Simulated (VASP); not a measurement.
Write the native input for VASP 6.6.1 that does the following.

- Task: relaxation of cell and atoms
- Functional: PBE
- Potentials or basis: VASP PAW PBE potentials, release 64 (Li_sv, Sr_sv, Mo_sv)
- Cutoff: 600 eV
- k mesh: 6 × 6 × 6
- Occupations: gaussian, width 0.1 eV
- Spin: collinear spin
- Starting moments: [0.0, 0.0, 0.0, 0.0, 0.0, 3.16] μB
- Dipole correction: no
- Further INCAR settings: ALGO = Fast; EDIFF = 1e-07; IBRION = 2; EDIFFG = -0.01; NSW = 100; ISIF = 3

The structure of Sr2Li3Mo lies in POSCAR:

```
Sr2Li3Mo
1.0
    5.8138308841      0.0000000000      0.0000000000
   -2.9069154420      5.0349252389      0.0000000000
    0.0000000000      0.0000000000      5.8492919164
Li Sr Mo
3 2 1
Direct
    0.5000000000      0.0000000000      0.5000000000
    0.0000000000      0.5000000000      0.5000000000
    0.5000000000      0.5000000000      0.5000000000
    0.3333333333      0.6666666667      0.0000000000
    0.6666666667      0.3333333333      0.0000000000
    0.0000000000      0.0000000000      0.0000000000
```

The cell was generated, and may not be a known phase.

One way to write it, as run:

INCAR

```
  ALGO = Fast
  EDIFF = 1E-7
  EDIFFG = -0.01
  ENCUT = 600
  GGA = PE
  IBRION = 2
  ISIF = 3
  ISMEAR = 0
  ISPIN = 2
  KPAR = 4
  LASPH = True
  LCHARG = False
  LMAXMIX = 4
  LORBIT = 11
  LREAL = False
  LWAVE = False
  MAGMOM = 0 0 0 0 0 3.16
  NELM = 150
  NSW = 100
  PREC = Accurate
  SIGMA = 0.1
```

KPOINTS

```
k-points
0
Gamma
  6 6 6
```

Potentials or basis: VASP PAW PBE potentials, release 64 (Li_sv, Sr_sv, Mo_sv).

Launch:

```sh
$ cat potpaw_PBE.64/Li_sv/POTCAR potpaw_PBE.64/Sr_sv/POTCAR potpaw_PBE.64/Mo_sv/POTCAR > POTCAR
$ mpirun -np 4 vasp_std > vasp.out
```

Results of the run:

```json
{"Relaxed volume": "33.09 Å³/atom", "Relaxed cell": "a = 6.138 Å, b = 6.138 Å, c = 6.086 Å, α = 90.00°, β = 90.00°, γ = 120.00°", "Space group after relaxing (to 0.1 Å)": "P6/mmm (No. 191)", "Energy gained by relaxing": "26.1 meV/atom", "Ionic steps": "7", "Pressure after relaxing": "0.0 GPa", "Net moment": "3.65 μB per cell", "Site moments": "Li -0.01; Sr -0.02; Mo +3.14 μB", "Valence electrons inside the program's atomic spheres": "Li 2.07; Sr 8.00; Mo 12.12"}
```

Caveat: the cutoff is under 1.25 times the usual one of these potentials, so pressure, stress and relaxed cells hold a basis-set (Pulay) error; the volume moved by over 15 % at a fixed basis, so the end points are rough.

Wall time 44 min on 4 MPI ranks on Intel(R) Xeon(R) 6975P-C (Granite Rapids), with other jobs on the host, peak memory 0.63 GiB a rank.
